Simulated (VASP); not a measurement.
# Cr (P6_3/mmc) in VASP: notebook

The runs below take Cr through single point, relaxation of shape and atoms at fixed volume, with r2SCAN.

All numbers are computed with VASP 6.6.1; they aren't measurements. Logs are shortened: lines on timing, memory, paths and dates and some standing lists are left out, and cuts for length are marked.

### 1 The cell of the first run

The structure is hexagonal, space group P6_3/mmc (No. 194). Conventional cell: a = 2.527 Å, b = 2.527 Å, c = 4.648 Å, α = 90.00°, β = 90.00°, γ = 120.00°. Within 3.3 Å of Cr (site symmetry -6m2) lie 12 Cr at 2.53 to 2.74 Å.

### 2 Single point, r2SCAN (volume scaled by 1.10, then relaxed in part)

The input, POSCAR:

```
Cr
1.0
    2.5268031732      0.0000000000      0.0000000000
   -1.2634015866      2.1882757384      0.0000000000
    0.0000000000      0.0000000000      4.6479827317
Cr
2
Direct
    0.3333333333      0.6666666667      0.2500000000
    0.6666666667      0.3333333333      0.7500000000
```

The input, INCAR.step1:

```
ALGO = Normal ; EDIFF = 1E-4
ENCUT = 520 ; GGA = PE
ISMEAR = 0 ; LASPH = T
LCHARG = F ; LREAL = F
LWAVE = T ; NBANDS = 19
NELM = 100 ; PREC = Accurate
SIGMA = 0.1
```

The input, INCAR.step2:

```
ALGO = Normal ; EDIFF = 1E-7
ENCUT = 520 ; ISIF = 2
ISMEAR = 0 ; ISTART = 1
LASPH = T ; LCHARG = F
LMIXTAU = T ; LREAL = F
LWAVE = F ; METAGGA = R2SCAN
NBANDS = 19 ; NELM = 100
PREC = Accurate ; SIGMA = 0.1
```

The input, KPOINTS:

```
k-points
0
Gamma
  18 18 10
```

Potentials or basis: VASP PAW PBE potentials, release 64 (Cr_pv).

Started as:

```bash
$ cat potpaw_PBE.64/Cr_pv/POTCAR > POTCAR
$ cp INCAR.step1 INCAR
$ mpirun -np 1 vasp_std > vasp.out
$ cp INCAR.step2 INCAR
$ mpirun -np 1 vasp_std > vasp.out
```

OUTCAR:

```text
EDIFF = 1E-7
   ENCUT = 520
   ISIF = 2
   ISMEAR = 0
   ISTART = 1
   LASPH = T
   LREAL = F
   METAGGA = R2SCAN
   NELM = 100
   PREC = Accurate

 ion  position               nearest neighbor table
   1  0.333  0.667  0.250-   2 2.74   2 2.74   2 2.74   2 2.74   2 2.74   2 2.74
   2  0.667  0.333  0.750-   1 2.74   1 2.74   1 2.74   1 2.74   1 2.74   1 2.74

  LATTYP: Found a hexagonal cell.
 ALAT       =     2.5268031732
 C/A-ratio  =     1.8394716221

  Lattice vectors:

 A1 = (   2.5268031732,   0.0000000000,   0.0000000000)
 A2 = (  -1.2634015866,   2.1882757384,   0.0000000000)
 A3 = (   0.0000000000,   0.0000000000,   4.6479827317)

Analysis of symmetry for initial positions (statically):
=====================================================================
 Subroutine PRICEL returns:
 Original cell was already a primitive cell.

 Routine SETGRP: Setting up the symmetry group for a
 hexagonal supercell.

 Subroutine GETGRP returns: Found 24 space group operations
 (whereof 12 operations were pure point group operations)
 out of a pool of 24 trial point group operations.

The static configuration has the point symmetry D_3d.
 The point group associated with its full space group is D_6h.

Analysis of symmetry for dynamics (positions and initial velocities):
=====================================================================
 Subroutine PRICEL returns:
 Original cell was already a primitive cell.

 Routine SETGRP: Setting up the symmetry group for a
 hexagonal supercell.

 Subroutine GETGRP returns: Found 24 space group operations
 (whereof 12 operations were pure point group operations)
 out of a pool of 24 trial point group operations.

The dynamic configuration has the point symmetry D_3d.
 The point group associated with its full space group is D_6h.

 Subroutine INISYM returns: Found 24 space group operations
 (whereof 12 operations are pure point group operations),
 and found     1 'primitive' translations

----------------------------------------------------------------------------------------

                                     Primitive cell

  volume of cell :      25.7003

  direct lattice vectors                    reciprocal lattice vectors
     2.526803173  0.000000000  0.000000000     0.395756983  0.228490401  0.000000000
    -1.263401587  2.188275738  0.000000000     0.000000000  0.456980801  0.000000000
     0.000000000  0.000000000  4.647982732     0.000000000  0.000000000  0.215147099

  length of vectors
     2.526803173  2.526803173  4.647982732     0.456980801  0.456980801  0.215147099

  position of ions in fractional coordinates (direct lattice)
     0.333333333  0.666666667  0.250000000
     0.666666667  0.333333333  0.750000000

  ion indices of the primitive-cell ions
   primitive index   ion index
                 1           1
                 2           2

----------------------------------------------------------------------------------------

 KPOINTS: k-points

Automatic generation of k-mesh.
 Grid dimensions read from file:
 generate k-points for:   18   18   10

 Generating k-lattice:

  Cartesian coordinates                     Fractional coordinates (reciprocal lattice)
     0.021986499  0.012693911  0.000000000     0.055555556  0.000000000  0.000000000
     0.000000000  0.025387822  0.000000000     0.000000000  0.055555556  0.000000000
     0.000000000  0.000000000  0.021514710     0.000000000  0.000000000  0.100000000

  Length of vectors
     0.025387822  0.025387822  0.021514710

  Shift w.r.t. Gamma in fractional coordinates (k-lattice)
     0.000000000  0.000000000  0.000000000

 Subroutine IBZKPT returns following result:
 ===========================================

 Found    222 irreducible k-points:

 Following reciprocal coordinates:
            Coordinates               Weight
  0.000000  0.000000  0.000000      1.000000
  0.055556  0.000000  0.000000      6.000000
  0.111111  0.000000  0.000000      6.000000
  0.166667 -0.000000  0.000000      6.000000
  0.222222  0.000000  0.000000      6.000000
  0.277778 -0.000000  0.000000      6.000000
[... 16 lines left out ...]
  0.333333  0.111111  0.000000     12.000000
  0.388889  0.111111  0.000000     12.000000
 [... further k-points ...]
   k-points           NKPTS =    222   k-points in BZ     NKDIM =    222   number of bands    NBANDS=     19
   number of dos      NEDOS =    301   number of ions     NIONS =      2
   total plane-waves  NPLWV =  14400
   dimension x,y,z NGX =    20 NGY =   20 NGZ =   36
   dimension x,y,z NGXF=    40 NGYF=   40 NGZF=   72
   ions per type =               2
   NGX,Y,Z   is equivalent  to a cutoff of  13.16, 13.16, 12.88 a.u.
   NGXF,Y,Z  is equivalent  to a cutoff of  26.32, 26.32, 25.75 a.u.
 SYSTEM =  unknown system
   PREC   = accura    normal or accurate (medium, high low for compatibility)
   ISTART =      1    job   : 0-new  1-cont  2-samecut
   ICHARG =      0    charge: 1-file 2-atom 10-const
   ISPIN  =      1    spin polarized calculation?
   LNONCOLLINEAR =      F non collinear calculations
   LSORBIT =      F    spin-orbit coupling
   LASPH  =      T    aspherical Exc in radial PAW
   ENCUT  =  520.0 eV  38.22 Ry    6.18 a.u.   4.70  4.70  8.64*2*pi/ulx,y,z
   NELM   =    100;   NELMIN=  2; NELMDL=  0     # of ELM steps
   EDIFF  = 0.1E-06   stopping-criterion for ELM
   LREAL  =      F    real-space projection
   EDIFFG = 0.1E-05   stopping-criterion for IOM
   NSW    =      0    number of steps for IOM
   IBRION =     -1    ionic relax: 0-MD 1-quasi-New 2-CG
   NFREE  =      0    steps in history (QN), initial steepest desc. (CG)
   ISIF   =      2    stress and relaxation
   ISYM   =      2    0-nonsym 1-usesym 2-fastsym
   POTIM  = 0.5000    time-step for ionic-motion
   TEBEG  =    0.0;   TEEND  =   0.0 temperature during run
   PSTRESS=    0.0 pullay stress
   NELECT =      24.0000    total number of electrons
   NUPDOWN=      -1.0000    fix difference up-down
   EMIN   =  10.00;   EMAX   =-10.00  energy-range for DOS
   EFERMI =   0.00;   METHOD = LEGACY
   ISMEAR =     0;   SIGMA  =   0.10  broadening in eV -4-tet -1-fermi 0-gaus
   EFERMI_NEDOS =   21; number of points for ismear=-14 and -15
   IALGO  =     38    algorithm
   IMIX   =      4    mixing-type and parameters
     AMIX     =   0.40;   BMIX     =  1.00
     AMIX_MAG =   1.60;   BMIX_MAG =  1.00
  volume/ion in A,a.u.               =      12.85        86.72
  Fermi-wavevector in a.u.,A,eV,Ry     =   1.600169  3.023881 34.838284  2.560542
  Thomas-Fermi vector in A             =   2.697347
   LORBIT       =      0    0 simple, 1 ext, 2 COOP (PROOUT), +10 PAW based schemes
   METAGGA = R2SCAN    functional components
   LHFCALC =     F    Hartree Fock is set to
   AEXX    =    0.0000 exact exchange contribution
   IVDW    =     0    specifies the selected vdW correction
   LEPSILON=     F    determine dielectric tensor
   LRPA    =     F    only Hartree local field effects (RPA)
 non-spin polarized calculation
 Gauss-broadening in eV      SIGMA  =   0.10
  energy-cutoff  :      520.00
  volume of cell :       25.70
 maximum number of plane-waves:       726
 NGX is ok and might be reduce to    20
   NGX =  9   NGY =  9   NGZ = 17

 number of electron      23.9999991 magnetization

 Free energy of the ion-electron system (eV)
  ---------------------------------------------------
  ext. energy  EPLUGINS =         0.00000000
  ---------------------------------------------------
  free energy    TOTEN  =       -28.54240586 eV

  energy without entropy =      -28.52955399  energy(sigma->0) =      -28.53597992

 E-fermi :   9.3837     XC(G=0): -14.2619

 val. band max:        9.3819627850   @ k =   0.0556   0.0000   0.1000
 cond. band min:       9.3939129122   @ k =   0.3889   0.0556   0.4000
 fundamental gap:      0.0119501273
 Fermi energy:         9.3837199267

 k-point     1 :       0.0000    0.0000    0.0000
  band No.  band energies     occupation
      1     -35.5268      2.00000
      2     -35.0315      2.00000
      3     -34.8134      2.00000
      4     -34.8133      2.00000
      5     -34.7701      2.00000
      6     -34.7701      2.00000
[... 11 lines left out ...]
     18      11.5332      0.00000
     19      12.5833      0.00000

 k-point     2 :       0.0556    0.0000    0.0000
  band No.  band energies     occupation
      1     -35.5199      2.00000
      2     -35.0316      2.00000
      3     -34.8364      2.00000
      4     -34.8194      2.00000
      5     -34.7936      2.00000
      6     -34.7746      2.00000
[... 11 lines left out ...]
     18      11.8007      0.00000
     19      12.5829      0.00000

 k-point     3 :       0.1111    0.0000    0.0000
  band No.  band energies     occupation
      1     -35.4999      2.00000
      2     -35.0320      2.00000
      3     -34.9027      2.00000
      4     -34.8605      2.00000
      5     -34.8366      2.00000
      6     -34.7874      2.00000
[... 11 lines left out ...]
     18      12.4519      0.00000
     19      12.5817      0.00000

 k-point     4 :       0.1667   -0.0000    0.0000
  band No.  band energies     occupation
      1     -35.4684      2.00000
      2     -35.0334      2.00000
      3     -35.0042      2.00000
      4     -34.9615      2.00000
      5     -34.8625      2.00000
      6     -34.8074      2.00000
[... 11 lines left out ...]
     18      12.5800      0.00000
     19      12.6726      0.00000

 k-point     5 :       0.2222    0.0000    0.0000
  band No.  band energies     occupation
      1     -35.4279      2.00000
      2     -35.1286      2.00000
      3     -35.0831      2.00000
      4     -35.0369      2.00000
      5     -34.8938      2.00000
      6     -34.8322      2.00000
[... 11 lines left out ...]
     18      12.5777      0.00000
     19      12.6709      0.00000

 k-point     6 :       0.2778   -0.0000    0.0000
  band No.  band energies     occupation
      1     -35.3818      2.00000
      2     -35.2606      2.00000
      3     -35.2100      2.00000
      4     -35.0436      2.00000
      5     -34.9267      2.00000
      6     -34.8589      2.00000
[... 11 lines left out ...]
     18      12.5762      0.00000
     19      12.6686      0.00000

 k-point     7 :       0.3333   -0.0000    0.0000
  band No.  band energies     occupation
      1     -35.3839      2.00000
      2     -35.3342      2.00000
      3     -35.3273      2.00000
      4     -35.0540      2.00000
      5     -34.9572      2.00000
      6     -34.8840      2.00000
[... 11 lines left out ...]
     18      12.5772      0.00000
     19      12.6662      0.00000

 k-point     8 :       0.3889   -0.0000    0.0000
  band No.  band energies     occupation
      1     -35.4837      2.00000
      2     -35.4217      2.00000
      3     -35.2901      2.00000
      4     -35.0678      2.00000
      5     -34.9819      2.00000
      6     -34.9046      2.00000
[... 256 lines left out ...]
 k-point    20 :       0.1667    0.1111    0.0000
  band No.  band energies     occupation
      1     -35.4115      2.00000
      2     -35.1489      2.00000
      3     -35.1285      2.00000
      4     -35.0389      2.00000
      5     -34.9134      2.00000
      6     -34.8651      2.00000
[... 11 lines left out ...]
     18      12.5775      0.00000
     19      12.6712      0.00000

 k-point    21 :       0.2222    0.1111    0.0000
  band No.  band energies     occupation
      1     -35.3671      2.00000
      2     -35.2660      2.00000
      3     -35.2335      2.00000
      4     -35.0462      2.00000
      5     -34.9561      2.00000
      6     -34.8994      2.00000
[... 11 lines left out ...]
     18      12.5775      0.00000
     19      12.6719      0.00000

 k-point    22 :       0.2778    0.1111    0.0000
  band No.  band energies     occupation
      1     -35.3759      2.00000
      2     -35.3299      2.00000
      3     -35.3209      2.00000
      4     -35.0574      2.00000
      5     -34.9966      2.00000
      6     -34.9314      2.00000
[... 11 lines left out ...]
     18      12.5809      0.00000
     19      12.6817      0.00000

 k-point    23 :       0.3333    0.1111    0.0000
  band No.  band energies     occupation
      1     -35.4646      2.00000
      2     -35.4079      2.00000
      3     -35.2778      2.00000
      4     -35.0720      2.00000
      5     -35.0296      2.00000
      6     -34.9573      2.00000
[... 11 lines left out ...]
     18      12.5874      0.00000
     19      12.7886      0.00000

 k-point    24 :       0.3889    0.1111    0.0000
  band No.  band energies     occupation
      1     -35.5222      2.00000
      2     -35.4586      2.00000
      3     -35.2442      2.00000
      4     -35.0870      2.00000
      5     -35.0511      2.00000
      6     -34.9743      2.00000
[... 11 lines left out ...]
     18      12.5909      0.00000
     19      13.3425      0.00000

 [... further k-points ...]

------------------------ aborting loop because EDIFF is reached ----------------------------------------

  FORCE on cell =-STRESS in cart. coord.  units (eV):
  Direction    XX          YY          ZZ          XY          YZ          ZX
  --------------------------------------------------------------------------------------
  -------------------------------------------------------------------------------------
  Total       -3.0733900     -3.0733900     -3.0635223     -0.0000000     -0.0000000     -0.0000000
  in kB     -191.5977031   -191.5977031   -190.9825409     -0.0000000     -0.0000000     -0.0000000
  external PRESSURE =    -191.3926490 kB  Pullay stress =       0.0000000 kB

 VOLUME and BASIS-vectors are now :
 -----------------------------------------------------------------------------
  energy-cutoff  :      520.00
  volume of cell :       25.70
      direct lattice vectors                 reciprocal lattice vectors
     2.526803173  0.000000000  0.000000000     0.395756983  0.228490401  0.000000000
    -1.263401587  2.188275738  0.000000000     0.000000000  0.456980801  0.000000000
     0.000000000  0.000000000  4.647982732     0.000000000  0.000000000  0.215147099

 POSITION                                       TOTAL-FORCE (eV/Angst)
 -----------------------------------------------------------------------------------
     -0.00000      1.45885      1.16200         0.000000      0.000000      0.000000
      1.26340      0.72943      3.48599        -0.000000     -0.000000      0.000000
 -----------------------------------------------------------------------------------
    total drift:                               -0.000000      0.000000     -0.000000

  FREE ENERGIE OF THE ION-ELECTRON SYSTEM (eV)
  ---------------------------------------------------
  free  energy   TOTEN  =       -28.5424058550 eV

  energy  without entropy=      -28.5295539887  energy(sigma->0) =      -28.53597992
```

Wall time 13 min (1 thread of Oxide Virtual Turin-like, shared host); peak memory 0.18 GiB.

What came out:

* Free energy: -28.5424 eV
* Pressure: -19.1 GPa
* Band gap on the k mesh: zero (band 12 reaches 10.40 eV, above the bottom of band 13 at 9.03 eV)

Caveat: the PAW data sets were made with another functional, which shifts forces and pressure a little; the run has no spin polarisation.

(Part 1 of 2 ends here.)
